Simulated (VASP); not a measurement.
Wanted: the native input for a VASP 6.6.1 run.

```
Task                   : single point
Functional             : PBEsol
Potentials or basis    : VASP PAW PBE potentials, release 64 (Ca_sv, F, Ba_sv)
Cutoff                 : 520 eV
k mesh                 : 4 × 4 × 6
Occupations            : fermi-dirac, width 0.02 eV
Spin                   : no spin polarisation
Dipole correction      : no
Further INCAR settings : ALGO = Normal; EDIFF = 1e-06; NBANDS = 60
```

The structure of BaCa3F8 lies in POSCAR:

```
BaCa3F8
1.0
    3.9592022303     -5.6568688937      0.0000000000
    3.9592022303      5.6568688937      0.0000000000
    0.0000000000      0.0000000000      3.9476514572
Ca F Ba
3 8 1
Direct
    0.0000000000      0.0000000000      0.0000000000
    0.5000000000      0.0000000000      0.5000000000
    0.0000000000      0.5000000000      0.5000000000
    0.3559082602      0.6440917398      0.5000000000
    0.1200486384      0.8799513616      0.5000000000
    0.8974828085      0.6346857884      0.0000000000
    0.6346857884      0.8974828085      0.0000000000
    0.3653142116      0.1025171915      0.0000000000
    0.1025171915      0.3653142116      0.0000000000
    0.8799513616      0.1200486384      0.5000000000
    0.6440917398      0.3559082602      0.5000000000
    0.5000000000      0.5000000000      0.0000000000
```

One way to write it, as run:

INCAR

```
  PREC = Accurate
  ENCUT = 520
  EDIFF = 1E-6
  ISMEAR = -1
  SIGMA = 0.02
  LREAL = False
  LASPH = True
  NELM = 80
  ALGO = Normal
  ISIF = 2
  LWAVE = False
  LCHARG = False
  GGA = PS
  NBANDS = 60
```

KPOINTS

```
Automatic mesh
0
Gamma
  4 4 6
```

Potentials or basis: VASP PAW PBE potentials, release 64 (Ca_sv, F, Ba_sv).

Command:

```console
$ cat potpaw_PBE.64/Ca_sv/POTCAR potpaw_PBE.64/F/POTCAR potpaw_PBE.64/Ba_sv/POTCAR > POTCAR
$ mpirun -np 1 vasp_std > vasp.out
```

It gave:

The pressure is 0.7 GPa. The largest force is 0.093 eV/Å and the band gap on the k mesh is 6.53 eV.

Caveat: the PAW data sets were made with another functional, which shifts forces and pressure a little; spin-orbit coupling is left out, which moves the levels of the heavy elements.

Run time: 9.3 min on 1 thread of Intel Xeon 8481C (shared host), peak memory 0.43 GiB.
